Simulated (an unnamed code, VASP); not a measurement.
**C: VASP beside the unnamed code**

```
C
1.0
     1.23328   -2.13606    0.00000
     1.23328    2.13606    0.00000
     0.00000    0.00000    8.73906
C
4
Direct
  0.08333 0.91667 0.75000
  0.58333 0.41667 0.25000
  0.91667 0.08333 0.25000
  0.41667 0.58333 0.75000
```

Alike in both runs: functional PBE; k mesh 18 × 18 × 6; occupations fermi-dirac, width 0.15 eV; no spin polarisation.

The unnamed code relaxed the structure, and its values are those at the end. VASP's run is a single point on that final structure, the one shown.

```csv
,VASP,unnamed code
version,VASP 6.6.1,unnamed code
potentials or method,"VASP PAW PBE potentials, release 64 (C)","scalar-relativistic, plane waves, PAW"
plane-wave cutoff (eV),520,420
valence electrons in the cell,16,16
```

The unnamed code gave:

* gap on the k mesh at the Fermi level (eV): none
* pressure (GPa): 0.0

**Question.** What did VASP give for the same quantities?

**Answer.** gap on the k mesh at the Fermi level (eV): none; pressure (GPa): 0.3.

A gap of «none» marks a metal or a gap that the smearing closes.

Cost of the runs:

|  | VASP | unnamed code |
| --- | --- | --- |
| wall time | not given | 37 s |
| run on | 1 core | 2 threads |
| processor | Intel Xeon 8259CL | AMD EPYC 9R45 (Zen 5) |
| launch command | `mpirun -np 1 vasp_std > vasp.out` | `dft run input.yaml --threads 2 --pin off --max-ram 7168MiB --backend cpu --events-out ev --progress --plain --runs-dir out` |

Each run was timed once on a shared host, so it is rough. The unnamed code's time covers its whole relaxation, of 18 steps. The unnamed code was a development build. These times show the scale of the cost.
